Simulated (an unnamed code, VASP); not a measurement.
Si2Mo: VASP beside the unnamed code

```
Si Mo
1.0
    -1.58721    1.58721    3.88935
     1.58721   -1.58721    3.88935
     1.58721    1.58721   -3.88935
Si Mo
2 1
Cartesian
  0.0000 0.0000 2.6076
  0.0000 0.0000 5.1711
  0.0000 0.0000 0.0000
```

Alike in both runs: functional LDA; k mesh 10 × 10 × 10; occupations fermi-dirac, width 0.1 eV; no spin polarisation.

The unnamed code relaxed the structure, and its values are those at the end. VASP's run is a single point on that final structure, the one shown.

|  | VASP | unnamed code |
| --- | --- | --- |
| version | VASP 6.6.1 | unnamed code |
| potentials or method | VASP PAW LDA potentials, release 64 (Si, Mo_sv), cutoff 520 eV | PAW plane waves |
| valence electrons in the cell | 22 | 22 |

```tsv
	VASP	unnamed code	unnamed code less VASP
gap on the k mesh at the Fermi level (eV)	none	none	-
pressure (GPa)	0.6	0.0	-0.61
rms of the force components (eV/Å)	0.002	0.003	+0.0008
```

LDA's correlation is that of Perdew and Zunger in VASP and of Perdew and Wang (1992) in the unnamed code. A gap of «none» marks a metal or a gap that the smearing closes.

Cost of the runs:

|  | VASP | unnamed code |
| --- | --- | --- |
| wall time | not given | 8.2 s |
| run on | 1 core | 2 threads |
| processor | Intel Xeon 6975P-C (Granite Rapids) | Arm Neoverse V2 |
| launch command | `mpirun -np 1 vasp_std > vasp.out` | `dft run input.yaml --threads 2 --pin off --max-ram 5632MiB --backend cpu --events-out ev --progress --plain --runs-dir out` |

Each time is that of a single run on a shared host, so it is rough. The unnamed code's time covers its whole relaxation, of 5 steps. The unnamed code was a development build. These times show the scale of the cost.
